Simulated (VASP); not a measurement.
# ZrAl3N4 (P4/mmm) in VASP: settings compared, part 2 of 2

VASP 6.6.1. The steps go on from the part before.

## Step 3: Single point, PBE, collinear spin

This run uses another cell than the first one, of 9.74 Å³/atom.

Input file INCAR:

```
SYSTEM = ZrAl3N4
PREC = Accurate
ENCUT = 600
EDIFF = 1E-6
ISMEAR = 0
SIGMA = 0.1
LREAL = .False.
LASPH = .True.
NELM = 200
ALGO = Normal
ISIF = 2
LWAVE = .False.
LCHARG = .True.
ISPIN = 2
MAGMOM = 1 0 0 0 0 0 0 0
LORBIT = 11
LMAXMIX = 4
GGA = PE
LELF = .True.
LVHAR = .True.
NBANDS = 34
GGA_COMPAT = .False.
```

Input file KPOINTS:

```
Automatic mesh
0
Gamma
  6 6 2
  0 0 0
```

Input file POSCAR:

```
ZrAl3N4
1.0
    3.0262623218      0.0000000000      0.0000000000
    0.0000000000      3.0262623218      0.0000000000
    0.0000000000      0.0000000000      8.5117240389
Zr Al N
1 3 4
Direct
    0.0000000000      0.0000000000      0.0000000000
    0.5000000000      0.5000000000      0.2674040258
    0.0000000000      0.0000000000      0.5000000000
    0.5000000000      0.5000000000      0.7325959742
    0.0000000000      0.0000000000      0.2700194871
    0.5000000000      0.5000000000      0.5000000000
    0.0000000000      0.0000000000      0.7299805129
    0.5000000000      0.5000000000      0.0000000000
```

Potentials or basis: VASP PAW PBE potentials, release 64 (Zr_sv, Al, N).

On the command line:

```sh
$ cat potpaw_PBE.64/Zr_sv/POTCAR potpaw_PBE.64/Al/POTCAR potpaw_PBE.64/N/POTCAR > POTCAR
$ mpirun -np 1 vasp_std > vasp.out
```

OUTCAR:

```text
SYSTEM = ZrAl3N4
   PREC = Accurate
   ENCUT = 600
   EDIFF = 1E-6
   ISMEAR = 0
   LREAL = .False.
   LASPH = .True.
   NELM = 200
   ISIF = 2
   ISPIN = 2
   LORBIT = 11
   GGA = PE

 ion  position               nearest neighbor table
   1  0.000  0.000  0.000-   8 2.14   8 2.14   8 2.14   8 2.14   5 2.30   7 2.30   4 3.12   4 3.12
                             2 3.12   4 3.12   2 3.12   2 3.12   4 3.12   2 3.12
   2  0.500  0.500  0.267-   6 1.98   5 2.14   5 2.14   5 2.14   5 2.14   8 2.28   3 2.92   3 2.92
                             3 2.92   3 2.92   1 3.12   1 3.12   1 3.12   1 3.12
   3  0.000  0.000  0.500-   5 1.96   7 1.96   6 2.14   6 2.14   6 2.14   6 2.14   4 2.92   4 2.92
                             2 2.92   4 2.92   2 2.92   2 2.92   4 2.92   2 2.92
   4  0.500  0.500  0.733-   6 1.98   7 2.14   7 2.14   7 2.14   7 2.14   8 2.28   3 2.92   3 2.92
                             3 2.92   3 2.92   1 3.12   1 3.12   1 3.12   1 3.12
   5  0.000  0.000  0.270-   3 1.96   2 2.14   2 2.14   2 2.14   2 2.14   1 2.30
   6  0.500  0.500  0.500-   2 1.98   4 1.98   3 2.14   3 2.14   3 2.14   3 2.14
[... 1653 lines left out ...]
    total drift:                                0.000000     -0.000000      0.000000

  FREE ENERGIE OF THE ION-ELECTRON SYSTEM (eV)
  ---------------------------------------------------
  free  energy   TOTEN  =       -62.1135465308 eV

  energy  without entropy=      -62.1087491950  energy(sigma->0) =      -62.11114786

 total charge

# of ion       s       p       d       tot
------------------------------------------
    1        2.192   6.077   1.829  10.098
    2        0.308   0.337   0.000   0.646
    3        0.317   0.375   0.000   0.692
    4        0.308   0.337   0.000   0.646
    5        1.220   2.535   0.000   3.755
    6        1.217   2.572   0.000   3.789
    7        1.220   2.535   0.000   3.755
    8        1.252   2.537   0.000   3.789
--------------------------------------------------
tot          8.036  17.306   1.829  27.171

 magnetization (x)

# of ion       s       p       d       tot
------------------------------------------
    1        0.000  -0.000   0.000   0.000
    2       -0.000  -0.000   0.000  -0.000
    3        0.000   0.000   0.000   0.000
    4       -0.000  -0.000   0.000  -0.000
    5        0.000   0.000   0.000   0.000
    6        0.000  -0.000   0.000  -0.000
    7        0.000   0.000   0.000   0.000
    8       -0.000   0.000   0.000  -0.000
--------------------------------------------------
tot          0.000   0.000   0.000   0.000
```

OSZICAR:

```text
N       E                     dE             d eps       ncg     rms          rms(c)
DAV:   1     0.247602577773E+03    0.24760E+03   -0.22651E+04  2720   0.130E+03
DAV:   2    -0.521728023880E+02   -0.29978E+03   -0.28615E+03  3338   0.310E+02
DAV:   3    -0.699917886400E+02   -0.17819E+02   -0.17649E+02  3968   0.742E+01
DAV:   4    -0.705464354834E+02   -0.55465E+00   -0.55359E+00  3928   0.101E+01
DAV:   5    -0.705574303367E+02   -0.10995E-01   -0.10993E-01  3800   0.132E+00    0.317E+01
DAV:   6    -0.620316461186E+02    0.85258E+01   -0.26769E+01  3536   0.278E+01    0.127E+01
DAV:   7    -0.621388950233E+02   -0.10725E+00   -0.22308E+00  3570   0.746E+00    0.861E+00
DAV:   8    -0.621132228880E+02    0.25672E-01   -0.19751E-01  3322   0.261E+00    0.334E+00
DAV:   9    -0.621147214204E+02   -0.14985E-02   -0.19797E-02  4028   0.788E-01    0.872E-01
DAV:  10    -0.621133888546E+02    0.13326E-02   -0.67490E-03  3352   0.444E-01    0.332E-01
DAV:  11    -0.621135105406E+02   -0.12169E-03   -0.11926E-03  3292   0.222E-01    0.157E-01
DAV:  12    -0.621135511216E+02   -0.40581E-04   -0.15914E-04  3654   0.796E-02    0.341E-02
DAV:  13    -0.621135480775E+02    0.30441E-05   -0.17506E-05  3534   0.255E-02    0.186E-02
DAV:  14    -0.621135465058E+02    0.15717E-05   -0.34882E-06  3516   0.122E-02    0.854E-03
DAV:  15    -0.621135465308E+02   -0.24957E-07   -0.66844E-07  1832   0.516E-03
   1 F= -.62113547E+02 E0= -.62111148E+02  d E =-.479734E-02  mag=     0.0000
```

Run time: 2.8 min. Hardware: 1 thread of Oxide Virtual Turin-like, shared host; peak memory 0.25 GiB.

Results:

```yaml
Free_energy: -62.1135 eV
Pressure: -0.1 GPa
Largest_force: 0.006 eV/Å
Net_moment: 0.00 μB per cell
Valence_electrons_inside_the_program's_atomic_spheres: Zr 10.10; Al 0.65, 0.69 (each value once); N 3.75, 3.79 (each value once)
```

Forces on the atoms (eV/Å):
```
Zr   0.000  0.000  0.000
Al   0.000  0.000  0.003
Al   0.000  0.000  0.000
Al   0.000  0.000 -0.003
N    0.000  0.000  0.006
N    0.000  0.000  0.000
N    0.000  0.000 -0.006
N    0.000  0.000  0.000
```

Levels at points of the mesh, in eV from the Fermi level:
Spin up:
```
           k point  band 16  band 17  band 18  band 19  band 20  band 21  band 22  band 23  band 24  band 25
(0.00, 0.00, 0.00)    -3.23    -3.23    -3.09    -2.87    -2.63    -2.63     0.42     1.99     2.27     2.27
(0.50, 0.00, 0.00)    -4.52    -3.84    -3.81    -3.73    -3.63     2.22     2.57     2.98     3.06     3.68
(0.50, 0.50, 0.00)    -5.74    -5.49    -4.38    -3.42    -3.42    -1.12    -1.12     0.14     2.65     3.46
(0.00, 0.00, 0.50)    -4.31    -3.10    -3.10    -2.87    -2.87    -2.87     1.48     1.78     2.38     2.38
(0.50, 0.00, 0.50)    -4.78    -3.89    -3.74    -3.68    -3.64     2.64     2.98     3.01     3.13     3.32
(0.50, 0.50, 0.50)    -5.97    -5.45    -5.25    -3.58    -3.58    -0.55    -0.55     1.26     1.91     3.70
```
Spin down:
```
           k point  band 18  band 19  band 20  band 21  band 22  band 23
(0.00, 0.00, 0.00)    -3.09    -2.87    -2.63    -2.63     0.42     1.99
(0.50, 0.00, 0.00)    -3.81    -3.73    -3.63     2.22     2.57     2.98
(0.50, 0.50, 0.00)    -4.38    -3.42    -3.42    -1.12    -1.12     0.14
(0.00, 0.00, 0.50)    -3.10    -2.87    -2.87    -2.87     1.48     1.78
(0.50, 0.00, 0.50)    -3.74    -3.68    -3.64     2.64     2.98     3.01
(0.50, 0.50, 0.50)    -5.25    -3.58    -3.58    -0.55    -0.55     1.26
```

Caveat: the k points lie up to 0.37 Å⁻¹ apart.

## Step 4: Relaxation of cell and atoms, LDA

This run uses another cell than the first one, of 9.74 Å³/atom.

Input file INCAR:

```
SYSTEM = ZrAl3N4
ALGO = Normal
EDIFF = 1E-7
EDIFFG = -0.01
ENCUT = 600
GGA_COMPAT = .False.
IBRION = 2
ISIF = 3
ISMEAR = 0
LASPH = .True.
LCHARG = .False.
LREAL = .False.
LWAVE = .False.
NELM = 120
NELMIN = 4
NSW = 100
PREC = Accurate
SIGMA = 0.1
```

Input file KPOINTS:

```
k-points
0
Gamma
  12 12 6
  0 0 0
```

POSCAR is that of step 3.

Potentials or basis: VASP PAW LDA potentials, release 64 (Zr_sv, Al, N).

On the command line:

```sh
$ cat potpaw_LDA.64/Zr_sv/POTCAR potpaw_LDA.64/Al/POTCAR potpaw_LDA.64/N/POTCAR > POTCAR
$ mpirun -np 1 vasp_std > vasp.out
```

It took 26 min on 1 thread of Oxide Virtual Turin-like, shared host; peak memory 0.33 GiB.

The run converged. Its results:

```yaml
Free_energy: -69.0789 eV
Relaxed_volume: 9.34 Å³/atom
Relaxed_cell: a = 2.989 Å, b = 2.989 Å, c = 8.359 Å, α = 90.00°, β = 90.00°, γ = 90.00°
Space_group_after_relaxing_to_0.1_Å: P4/mmm (No. 123)
Energy_gained_by_relaxing: 13.3 meV/atom
Ionic_steps: 8
Pressure_after_relaxing: 0.0 GPa
Largest_force_after_relaxing: 0.003 eV/Å
Band_gap_on_the_k_mesh: zero (an odd number of electrons rules out a gap without spin polarisation)
```

Forces on the atoms (eV/Å):
```
Zr   0.000  0.000  0.000
Al   0.000  0.000  0.003
Al   0.000  0.000  0.000
Al   0.000  0.000 -0.003
N    0.000  0.000 -0.001
N    0.000  0.000  0.000
N    0.000  0.000  0.001
N    0.000  0.000  0.000
```

Step by step:
```tsv
step	energy change (eV)	largest force (eV/Å)	pressure (GPa)	volume (Å³)
1	0.0000	0.0574	-9.95	77.95
2	0.0389	0.4425	13.68	71.32
3	-0.1027	0.1801	-0.10	74.80
4	-0.1027	0.1844	0.12	74.74
5	-0.1055	0.0824	0.14	74.69
6	-0.1066	0.0583	0.18	74.64
7	-0.1066	0.0500	-0.23	74.75
8	-0.1067	0.0034	-0.04	74.70
```

Final structure:
```
Zr Al N
1.0
     2.98929    0.00000    0.00000
     0.00000    2.98929    0.00000
     0.00000    0.00000    8.35929
Zr Al N
1 3 4
Direct
  0.00000 0.00000 0.00000
  0.50000 0.50000 0.26552
  0.00000 0.00000 0.50000
  0.50000 0.50000 0.73448
  0.00000 0.00000 0.26896
  0.50000 0.50000 0.50000
  0.00000 0.00000 0.73104
  0.50000 0.50000 0.00000
```

Levels at points of the mesh, in eV from the Fermi level:
| k point | band 17 | band 18 | band 19 | band 20 | band 21 | band 22 | band 23 | band 24 |
| --- | --- | --- | --- | --- | --- | --- | --- | --- |
| (0.00, 0.00, 0.00) | -3.38 | -3.24 | -3.19 | -2.74 | -2.74 | 0.69 | 2.13 | 2.20 |
| (0.50, 0.00, 0.00) | -4.13 | -4.01 | -3.98 | -3.84 | 2.30 | 2.57 | 2.96 | 3.06 |
| (0.50, 0.50, 0.00) | -5.79 | -4.56 | -3.41 | -3.41 | -1.38 | -1.38 | 0.20 | 2.75 |
| (0.00, 0.00, 0.50) | -3.31 | -3.31 | -3.18 | -2.95 | -2.95 | 1.69 | 1.98 | 2.33 |
| (0.50, 0.00, 0.50) | -4.17 | -3.93 | -3.91 | -3.84 | 2.60 | 3.00 | 3.10 | 3.24 |
| (0.50, 0.50, 0.50) | -5.77 | -5.43 | -3.57 | -3.57 | -0.72 | -0.72 | 1.34 | 2.02 |

Caveat: an odd number of electrons without spin polarisation forces a metal; a magnetic or distorted state may lie lower.

## Step 5: Overview

```csv
task,level,potentials or basis,spin,cell,k mesh,gap on the mesh (eV),pressure (GPa),largest force (eV/Å)
single point,LDA,"VASP PAW LDA potentials, release 64 (Zr_sv, Al, N)",off,"a = 2.988, b = 2.988, c = 8.351 Å, 8 atoms, atomic positions A",12 × 12 × 6,none,0.5,0.03
single point,PBE,"VASP PAW PBE potentials, release 64 (Zr_sv, Al, N)",collinear,"a = 3.026, b = 3.026, c = 8.512 Å, 8 atoms, atomic positions B",6 × 6 × 2,none,-0.1,0.01
relaxation of cell and atoms,LDA,"VASP PAW LDA potentials, release 64 (Zr_sv, Al, N)",off,"relaxed from a = 3.026, b = 3.026, c = 8.512 Å, 8 atoms, atomic positions B",12 × 12 × 6,none,0.0,-
```

Alike in all rows: cutoff (eV) 600; smearing gaussian 0.1 eV.

Caveats: some runs use coarse meshes; an odd number of electrons without spin polarisation forces a metal (at least some runs); a magnetic or distorted state may lie lower (at least some runs).

Total energies depend on the potentials used, so only differences within one code and one set of settings carry meaning.
